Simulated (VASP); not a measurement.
# Al2Cu (I4/mcm) in VASP: further runs

Runs on Al2Cu. Level: PBEsol. Tasks: single point.

Program: VASP 6.6.1. These are calculated values, not measurements. Logs are shortened: lines on timing, memory, paths and dates and some standing lists are left out, and cuts for length are marked.

## (1) The cell of the first run

It takes space group I4/mcm (No. 140, tetragonal). Conventional cell: a = 5.993 Å, b = 5.993 Å, c = 4.828 Å, α = 90.00°, β = 90.00°, γ = 90.00°. Within 3.4 Å of Al (site symmetry m2m) lie 4 Cu at 2.56 Å and 11 Al at 2.70 to 3.19 Å. Cu (site symmetry 422) has 2 Cu at 2.41 Å and 8 Al at 2.56 Å within 3.2 Å.

## (2) Single point, PBEsol

INCAR reads:

```
PREC     = Accurate       # precision mode
ENCUT    = 520            # plane-wave cutoff, eV
EDIFF    = 1E-7           # SCF threshold, eV
ISMEAR   = 0              # smearing method
SIGMA    = 0.1            # smearing width, eV
LREAL    = F              # projectors in reciprocal space
LASPH    = T              # aspherical terms in the spheres
NELM     = 100            # most SCF steps
ALGO     = Normal         # electronic algorithm
ISIF     = 2              # what is computed and relaxed
LWAVE    = F              # write WAVECAR
LCHARG   = F              # write CHGCAR
GGA      = PS             # functional
NBANDS   = 26             # bands
ISYM     = 0
```

KPOINTS reads:

```
regular mesh
0
Gamma
  7 7 9
```

POSCAR reads:

```
Al2Cu
1.0
    4.8770547121      0.0000000000      0.0000000000
    1.1947847448      4.7284407661      0.0000000000
   -2.3895694896     -1.8608755828      3.7596837631
Al Cu
4 2
Direct
    0.5000000000      0.8186399152      0.6593199576
    0.1813600848      0.5000000000      0.8406800424
    0.5000000000      0.1813600848      0.3406800424
    0.8186399152      0.5000000000      0.1593199576
    0.0000000000      0.0000000000      0.7500000000
    0.0000000000      0.0000000000      0.2500000000
```

Potentials or basis: VASP PAW PBE potentials, release 64 (Al, Cu).

Started as:

```sh
$ cat potpaw_PBE.64/Al/POTCAR potpaw_PBE.64/Cu/POTCAR > POTCAR
$ mpirun -np 1 vasp_std > vasp.out
```

OUTCAR:

```text
PREC = Accurate
   ENCUT = 520
   EDIFF = 1E-7
   ISMEAR = 0
   LREAL = F
   LASPH = T
   NELM = 100
   ISIF = 2
   GGA = PS
   ISYM = 0

 ion  position               nearest neighbor table
   1  0.500  0.819  0.659-   5 2.56   5 2.56   6 2.56   6 2.56   3 2.70   3 2.86   3 2.86   2 3.08
                             4 3.08   4 3.08   2 3.08   2 3.19   2 3.19   4 3.19   4 3.19
   2  0.181  0.500  0.841-   5 2.56   5 2.56   6 2.56   6 2.56   4 2.70   4 2.86   4 2.86   1 3.08
                             3 3.08   3 3.08   1 3.08   1 3.19   1 3.19   3 3.19   3 3.19
   3  0.500  0.181  0.341-   6 2.56   6 2.56   5 2.56   5 2.56   1 2.70   1 2.86   1 2.86   4 3.08
                             2 3.08   2 3.08   4 3.08   4 3.19   4 3.19   2 3.19   2 3.19
   4  0.819  0.500  0.159-   6 2.56   6 2.56   5 2.56   5 2.56   2 2.70   2 2.86   2 2.86   3 3.08
                             1 3.08   1 3.08   3 3.08   3 3.19   3 3.19   1 3.19   1 3.19
   5  0.000  0.000  0.750-   6 2.41   6 2.41   1 2.56   1 2.56   2 2.56   2 2.56   3 2.56   4 2.56
                             3 2.56   4 2.56
   6  0.000  0.000  0.250-   5 2.41   5 2.41   3 2.56   3 2.56   4 2.56   4 2.56   1 2.56   2 2.56
                             1 2.56   2 2.56

IMPORTANT INFORMATION: All symmetrisations will be switched off!
NOSYMM: (Re-)initialisation of all symmetry stuff for point group C_1.

----------------------------------------------------------------------------------------

                                     Primitive cell

  volume of cell :      86.7016

  direct lattice vectors                    reciprocal lattice vectors
     4.877054712  0.000000000  0.000000000     0.205041784 -0.051810059  0.104676229
     1.194784745  4.728440766  0.000000000     0.000000000  0.211486206  0.104676229
    -2.389569490 -1.860875583  3.759683763     0.000000000  0.000000000  0.265979817

  length of vectors
     4.877054712  4.877054712  4.827848618     0.235973576  0.235973576  0.265979817

  position of ions in fractional coordinates (direct lattice)
     0.500000000  0.818639915  0.659319958
     0.181360085  0.500000000  0.840680042
     0.500000000  0.181360085  0.340680042
     0.818639915  0.500000000  0.159319958
     1.000000000  0.000000000  0.750000000
     1.000000000  0.000000000  0.250000000

  ion indices of the primitive-cell ions
   primitive index   ion index
                 1           1
                 2           2
                 3           3
                 4           4
                 5           5
                 6           6

----------------------------------------------------------------------------------------

 KPOINTS: regular mesh

Automatic generation of k-mesh.
 Grid dimensions read from file:
 generate k-points for:    7    7    9

 Generating k-lattice:

  Cartesian coordinates                     Fractional coordinates (reciprocal lattice)
     0.029291683 -0.007401437  0.014953747     0.142857143  0.000000000 -0.000000000
     0.000000000  0.030212315  0.014953747     0.000000000  0.142857143 -0.000000000
     0.000000000  0.000000000  0.029553313     0.000000000  0.000000000  0.111111111

  Length of vectors
     0.033710511  0.033710511  0.029553313

  Shift w.r.t. Gamma in fractional coordinates (k-lattice)
     0.000000000  0.000000000  0.000000000

 -----------------------------------------------------------------------------
|                                                                             |
|           W    W    AA    RRRRR   N    N  II  N    N   GGGG   !!!           |
|           W    W   A  A   R    R  NN   N  II  NN   N  G    G  !!!           |
|           W    W  A    A  R    R  N N  N  II  N N  N  G       !!!           |
|           W WW W  AAAAAA  RRRRR   N  N N  II  N  N N  G  GGG   !            |
|           WW  WW  A    A  R   R   N   NN  II  N   NN  G    G                |
|           W    W  A    A  R    R  N    N  II  N    N   GGGG   !!!           |
|                                                                             |
|     Your reciprocal lattice and k-lattice belong to different lattice       |
|     classes:                                                                |
|                                                                             |
|        The reciprocal lattice is body-centered tetragonal,                  |
|        whereas your k-lattice is base-centered monoclinic.                  |
|                                                                             |
|     Results are often still useful ...                                      |
|                                                                             |
 -----------------------------------------------------------------------------

 WARNING: IBZKPT: internal override: KBLOWUP is changed to .FALSE.
      ... skipping the blow-up phase ...

 Subroutine IBZKPT returns following result:
 ===========================================

 Found    221 irreducible k-points:

 Following reciprocal coordinates:
            Coordinates               Weight
  0.000000  0.000000  0.000000      1.000000
  0.142857 -0.000000 -0.000000      2.000000
  0.285714 -0.000000 -0.000000      2.000000
  0.428571 -0.000000  0.000000      2.000000
  0.000000  0.142857 -0.000000      2.000000
  0.142857  0.142857  0.000000      2.000000
[... 16 lines left out ...]
 -0.428571  0.428571 -0.000000      2.000000
 -0.285714  0.428571 -0.000000      2.000000
 [... further k-points ...]
   k-points           NKPTS =    221   k-points in BZ     NKDIM =    221   number of bands    NBANDS=     26
   number of dos      NEDOS =    301   number of ions     NIONS =      6
   total plane-waves  NPLWV =  46656
   dimension x,y,z NGX =    36 NGY =   36 NGZ =   36
   dimension x,y,z NGXF=    72 NGYF=   72 NGZF=   72
   ions per type =               4   2
   NGX,Y,Z   is equivalent  to a cutoff of  12.27, 12.27, 12.40 a.u.
   NGXF,Y,Z  is equivalent  to a cutoff of  24.54, 24.54, 24.79 a.u.
 SYSTEM =  unknown system
   PREC   = accura    normal or accurate (medium, high low for compatibility)
   ISTART =      0    job   : 0-new  1-cont  2-samecut
   ICHARG =      2    charge: 1-file 2-atom 10-const
   ISPIN  =      1    spin polarized calculation?
   LNONCOLLINEAR =      F non collinear calculations
   LSORBIT =      F    spin-orbit coupling
   LASPH  =      T    aspherical Exc in radial PAW
   ENCUT  =  520.0 eV  38.22 Ry    6.18 a.u.   9.07  9.07  8.98*2*pi/ulx,y,z
   NELM   =    100;   NELMIN=  2; NELMDL= -5     # of ELM steps
   EDIFF  = 0.1E-06   stopping-criterion for ELM
   LREAL  =      F    real-space projection
   EDIFFG = 0.1E-05   stopping-criterion for IOM
   NSW    =      0    number of steps for IOM
   IBRION =     -1    ionic relax: 0-MD 1-quasi-New 2-CG
   NFREE  =      0    steps in history (QN), initial steepest desc. (CG)
   ISIF   =      2    stress and relaxation
   ISYM   =      0    0-nonsym 1-usesym 2-fastsym
   POTIM  = 0.5000    time-step for ionic-motion
   TEBEG  =    0.0;   TEEND  =   0.0 temperature during run
   PSTRESS=    0.0 pullay stress
   NELECT =      34.0000    total number of electrons
   NUPDOWN=      -1.0000    fix difference up-down
   EMIN   =  10.00;   EMAX   =-10.00  energy-range for DOS
   EFERMI =   0.00;   METHOD = LEGACY
   ISMEAR =     0;   SIGMA  =   0.10  broadening in eV -4-tet -1-fermi 0-gaus
   EFERMI_NEDOS =   21; number of points for ismear=-14 and -15
   IALGO  =     38    algorithm
   IMIX   =      4    mixing-type and parameters
     AMIX     =   0.40;   BMIX     =  1.00
     AMIX_MAG =   1.60;   BMIX_MAG =  1.00
  volume/ion in A,a.u.               =      14.45        97.52
  Fermi-wavevector in a.u.,A,eV,Ry     =   1.198281  2.264424 19.536312  1.435878
  Thomas-Fermi vector in A             =   2.334174
   LORBIT       =      0    0 simple, 1 ext, 2 COOP (PROOUT), +10 PAW based schemes
   GGA     = PS    functional components
   LHFCALC =     F    Hartree Fock is set to
   AEXX    =    0.0000 exact exchange contribution
   IVDW    =     0    specifies the selected vdW correction
   LEPSILON=     F    determine dielectric tensor
   LRPA    =     F    only Hartree local field effects (RPA)
 non-spin polarized calculation
 Gauss-broadening in eV      SIGMA  =   0.10
  energy-cutoff  :      520.00
  volume of cell :       86.70
 maximum number of plane-waves:      2358
   NGX = 19   NGY = 19   NGZ = 17

 number of electron      34.0000009 magnetization

 Free energy of the ion-electron system (eV)
  ---------------------------------------------------
  ext. energy  EPLUGINS =         0.00000000
  ---------------------------------------------------
  free energy    TOTEN  =       -26.01115854 eV

  energy without entropy =      -26.00161157  energy(sigma->0) =      -26.00638506

 E-fermi :   8.2681     XC(G=0): -11.0784

 val. band max:        8.2660269551   @ k =  -0.4286   0.0000   0.3333
 cond. band min:       8.2849700464   @ k =  -0.2857  -0.2857   0.2222
 fundamental gap:      0.0189430913
 Fermi energy:         8.2681302583

 k-point     1 :       0.0000    0.0000    0.0000
  band No.  band energies     occupation
      1      -2.7408      2.00000
      2       2.7611      2.00000
      3       2.9581      2.00000
      4       2.9588      2.00000
      5       2.9775      2.00000
      6       3.9021      2.00000
[... 18 lines left out ...]
     25      13.5870      0.00000
     26      14.1992      0.00000

 k-point     2 :       0.1429   -0.0000   -0.0000
  band No.  band energies     occupation
      1      -2.5702      2.00000
      2       2.4549      2.00000
      3       2.9208      2.00000
      4       2.9554      2.00000
      5       3.0115      2.00000
      6       3.8155      2.00000
[... 18 lines left out ...]
     25      12.2579      0.00000
     26      16.0411      0.00000

 k-point     3 :       0.2857   -0.0000   -0.0000
  band No.  band energies     occupation
      1      -2.0625      2.00000
      2       1.2682      2.00000
      3       2.8385      2.00000
      4       3.0244      2.00000
      5       3.1494      2.00000
      6       3.6713      2.00000
[... 18 lines left out ...]
     25      11.8781      0.00000
     26      17.0144      0.00000

 k-point     4 :       0.4286   -0.0000    0.0000
  band No.  band energies     occupation
      1      -1.2358      2.00000
      2      -0.0724      2.00000
      3       2.7747      2.00000
      4       3.0810      2.00000
      5       3.2886      2.00000
      6       3.5830      2.00000
[... 18 lines left out ...]
     25      14.2053      0.00000
     26      14.7334      0.00000
[... 496 lines left out ...]
      1       0.2285      2.00000
      2       1.2147      2.00000
      3       1.3710      2.00000
      4       2.2172      2.00000
      5       2.8350      2.00000
      6       3.1552      2.00000
[... 18 lines left out ...]
     25      15.0955      0.00000
     26      15.3756      0.00000

 k-point    23 :      -0.4286    0.4286   -0.0000
  band No.  band energies     occupation
      1       0.2285      2.00000
      2       1.2144      2.00000
      3       1.3713      2.00000
      4       2.2170      2.00000
      5       2.8350      2.00000
      6       3.1545      2.00000
[... 18 lines left out ...]
     25      15.0958      0.00000
     26      15.3754      0.00000

 k-point    24 :      -0.2857    0.4286   -0.0000
  band No.  band energies     occupation
      1      -0.5730      2.00000
      2       0.5478      2.00000
      3       2.4099      2.00000
      4       2.9567      2.00000
      5       2.9624      2.00000
      6       3.1073      2.00000
[... 18 lines left out ...]
     25      14.9448      0.00000
     26      15.1221      0.00000

 [... further k-points ...]

------------------------ aborting loop because EDIFF is reached ----------------------------------------

  FORCE on cell =-STRESS in cart. coord.  units (eV):
  Direction    XX          YY          ZZ          XY          YZ          ZX
  --------------------------------------------------------------------------------------
  -------------------------------------------------------------------------------------
  Total       -0.1629052     -0.0468646      0.6933119     -0.2296239      0.1071295      0.1375690
  in kB       -3.0103609     -0.8660210     12.8118652     -4.2432706      1.9796705      2.5421681
  external PRESSURE =       2.9784944 kB  Pullay stress =       0.0000000 kB

 VOLUME and BASIS-vectors are now :
 -----------------------------------------------------------------------------
  energy-cutoff  :      520.00
  volume of cell :       86.70
      direct lattice vectors                 reciprocal lattice vectors
     4.877054712  0.000000000  0.000000000     0.205041784 -0.051810059  0.104676229
     1.194784745  4.728440766  0.000000000     0.000000000  0.211486206  0.104676229
    -2.389569490 -1.860875583  3.759683763     0.000000000  0.000000000  0.265979817

 POSITION                                       TOTAL-FORCE (eV/Angst)
 -----------------------------------------------------------------------------------
      1.84113      2.64398      2.47883        -0.004834     -0.017978      0.002098
     -0.52697      0.79982      3.16069         0.018614      0.000283     -0.002098
      1.84113      0.22359      1.28085         0.004835      0.017978     -0.002098
      4.20924      2.06775      0.59899        -0.018614     -0.000283      0.002098
     -1.79218     -1.39566      2.81976        -0.000399      0.000512     -0.000000
     -0.59739     -0.46522      0.93992         0.000399     -0.000513     -0.000000
 -----------------------------------------------------------------------------------
    total drift:                                0.000000     -0.000000     -0.000000

  FREE ENERGIE OF THE ION-ELECTRON SYSTEM (eV)
  ---------------------------------------------------
  free  energy   TOTEN  =       -26.0111585395 eV

  energy  without entropy=      -26.0016115714  energy(sigma->0) =      -26.00638506
```

Run time: 13 min. Hardware: 1 thread of AMD EPYC (Zen 3), shared host; peak memory 0.48 GiB.

What came out:

```yaml
Free_energy: -26.0112 eV
Pressure: 0.3 GPa
Largest_force: 0.019 eV/Å
Band_gap_on_the_k_mesh: zero (bands 17 and 18 overlap by 3.56 eV)
```

Forces on the atoms (eV/Å):
```
Al  -0.005 -0.018  0.002
Al   0.019  0.000 -0.002
Al   0.005  0.018 -0.002
Al  -0.019  0.000  0.002
Cu   0.000  0.001  0.000
Cu   0.000 -0.001  0.000
```

Stress tensor (GPa, compression positive):
```
-0.30 -0.42  0.25
-0.42 -0.09  0.20
 0.25  0.20  1.28
```

Caveat: the PAW data sets were made with another functional, which shifts forces and pressure a little.

## (3) Single point, PBEsol

INCAR reads:

```
  PREC = Accurate
  ENCUT = 600
  EDIFF = 1E-6
  ISMEAR = 1
  SIGMA = 0.1
  LREAL = F
  LASPH = T
  NELM = 120
  ALGO = Normal
  ISIF = 2
  LWAVE = F
  LCHARG = F
  GGA = PS
  NBANDS = 26
  GGA_COMPAT = F
```

KPOINTS reads:

```
regular mesh
0
Gamma
  8 8 8
```

POSCAR reads:

```
Al2Cu
1.0
    4.8278486181      0.0000000000      0.0000000000
   -2.4139243090      4.2377626285      0.0000000000
    2.4139243090      0.0000000000      4.2377626285
Al Cu
4 2
Direct
    0.3406800424      0.5000000000      0.8186399152
    0.1593199576      0.8186399152      0.5000000000
    0.6593199576      0.5000000000      0.1813600848
    0.8406800424      0.1813600848      0.5000000000
    0.2500000000      0.0000000000      0.0000000000
    0.7500000000      0.0000000000      0.0000000000
```

Potentials or basis: VASP PAW PBE potentials, release 64 (Al, Cu).

Started as:

```sh
$ cat potpaw_PBE.64/Al/POTCAR potpaw_PBE.64/Cu/POTCAR > POTCAR
$ mpirun -np 1 vasp_std > vasp.out
```

It took 2.8 min on 1 thread of Intel Xeon (Emerald Rapids), shared host; peak memory 0.32 GiB.

It converged, with:

| Quantity | Value |
| --- | --- |
| Free energy | -25.9857 eV |
| Pressure | 0.2 GPa |
| Largest force | 0.021 eV/Å |
| Band gap on the k mesh | zero (bands 17 and 18 overlap by 4.31 eV) |

Forces on the atoms (eV/Å):
```
Al   0.000  0.000 -0.021
Al   0.000 -0.021  0.000
Al   0.000  0.000  0.021
Al   0.000  0.021  0.000
Cu   0.000  0.000  0.000
Cu   0.000  0.000  0.000
```

Stress tensor (GPa, compression positive):
```
-1.55  0.00  0.00
 0.00  1.14  0.00
 0.00  0.00  1.14
```

Levels at points of the mesh, in eV from the Fermi level:
| k point | band 14 | band 15 | band 16 | band 17 | band 18 | band 19 | band 20 | band 21 |
| --- | --- | --- | --- | --- | --- | --- | --- | --- |
| (0.00, 0.00, 0.00) | -1.98 | -1.44 | -1.26 | -1.26 | -0.86 | -0.23 | 0.07 | 1.52 |
| (0.50, 0.00, 0.00) | -3.14 | -2.65 | -2.65 | 0.23 | 0.23 | 4.11 | 4.11 | 4.37 |
| (0.00, 0.50, 0.00) | -2.87 | -1.51 | -1.31 | -0.91 | -0.69 | 0.82 | 1.28 | 4.68 |
| (0.00, 0.50, 0.50) | -3.31 | -3.31 | -1.86 | 2.62 | 2.95 | 2.95 | 3.37 | 4.18 |

Caveat: the PAW data sets were made with another functional, which shifts forces and pressure a little.
